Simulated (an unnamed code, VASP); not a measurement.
YCdC4N4 in VASP and in the unnamed code

```
CELL_PARAMETERS angstrom
6.20478 0.00000 0.00000
0.00000 6.20478 0.00000
0.00000 0.00000 6.20478
ATOMIC_POSITIONS crystal
Y 0.00000 0.00000 0.00000
Cd 0.50000 0.50000 0.50000
C 0.19596 0.19596 0.19596
C 0.19596 0.80404 0.80404
C 0.80404 0.19596 0.80404
C 0.80404 0.80404 0.19596
N 0.30483 0.30483 0.30483
N 0.30483 0.69517 0.69517
N 0.69517 0.30483 0.69517
N 0.69517 0.69517 0.30483
```

Alike in both runs: task single point; functional PBE; k mesh 4 × 4 × 4; occupations gaussian, width 0.1 eV; no spin polarisation.

```csv
,VASP,unnamed code
version,VASP 6.6.1,unnamed code
potentials or method,"VASP PAW PBE potentials, release 64 (Y_sv, Cd, C, N)","scalar-relativistic, plane waves, PAW"
plane-wave cutoff (eV),520,420
valence electrons in the cell,59,67
```

|  | VASP | unnamed code | unnamed code less VASP |
| --- | --- | --- | --- |
| gap on the k mesh at the Fermi level (eV) | none | none | - |
| pressure (GPa) | 11.1 | 10.7 | -0.42 |
| rms of the force components (eV/Å) | 1.126 | 1.278 | +0.1521 |

Atom by atom the forces differ by 0.178 eV/Å (rms over components). A gap of «none» marks a metal or a gap that the smearing closes. The functional is the same, so the differences come from potentials, cutoffs and numerics. VASP's potentials hold 59 valence electrons a cell and the unnamed code's 67, so a difference there can come from the potentials and not from the codes.

Noted on VASP's run: the standard files for N, O and F lose accuracy on very short bonds.

Run times:

|  | VASP | unnamed code |
| --- | --- | --- |
| wall time | not given | 8.9 s |
| run on | 1 core | 1 thread |
| processor | Intel Xeon 8259CL | Arm Neoverse V2 |
| launch command | `mpirun -np 1 vasp_std > vasp.out` | `dft run input.yaml --threads 1 --pin off --max-ram 2560MiB --backend cpu --events-out ev --progress --plain --runs-dir out` |

Each run was timed once on a shared host, so it is rough. A run may also have computed things that aren't shown. The unnamed code was a development build. These times show the scale of the cost.
